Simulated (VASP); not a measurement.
Crystal: HgTe.

```
CELL_PARAMETERS angstrom
2.99252 -3.46693 0.00000
2.99252 3.46693 0.00000
0.00000 0.00000 5.79816
ATOMIC_POSITIONS crystal
Hg 0.34305 0.65695 0.75000
Hg 0.65695 0.34305 0.25000
Te 0.78481 0.21519 0.75000
Te 0.21519 0.78481 0.25000
```

Base run:

| Property | Result |
| --- | --- |
| Program | VASP 6.6.1 |
| Functional | LDA |
| Potentials or basis | VASP PAW LDA potentials, release 64 (Hg, Te) |
| Cutoff | 500 eV |
| k mesh | 4 × 4 × 4 |
| Occupations | fermi-dirac, width 0.05 eV |
| Spin | no spin polarisation |

Its results: band gap on the k mesh zero (bands 18 and 19 overlap by 2.06 eV); pressure -4.6 GPa; largest force 0.212 eV/Å.

Question: The run is repeated on the same cell with these changes: functional from LDA to BLYP; potentials or basis from VASP PAW LDA potentials, release 64 (Hg, Te) to VASP PAW PBE potentials, release 64 (Hg, Te). What comes out?

Answer: Band gap on the k mesh zero (bands 18 and 19 overlap by 2.02 eV); pressure 4.3 GPa; largest force 0.086 eV/Å.

Caveats: spin-orbit coupling is left out, which moves the levels of the heavy elements; the cell stands under tension (at least some runs); the cell stands under pressure (at least some runs); the PAW data sets were made with another functional, which shifts forces and pressure a little (at least some runs).

Wall times with 4 atoms in the input: LDA single point, 62 s on one MPI rank of Intel Xeon (Emerald Rapids); BLYP single point, 75 s on one MPI rank of Intel Xeon 8481C. Launch command: `mpirun -np 1 vasp_std > vasp.out`. This isn't a like-for-like benchmark. The hosts were shared, so the times are rough.
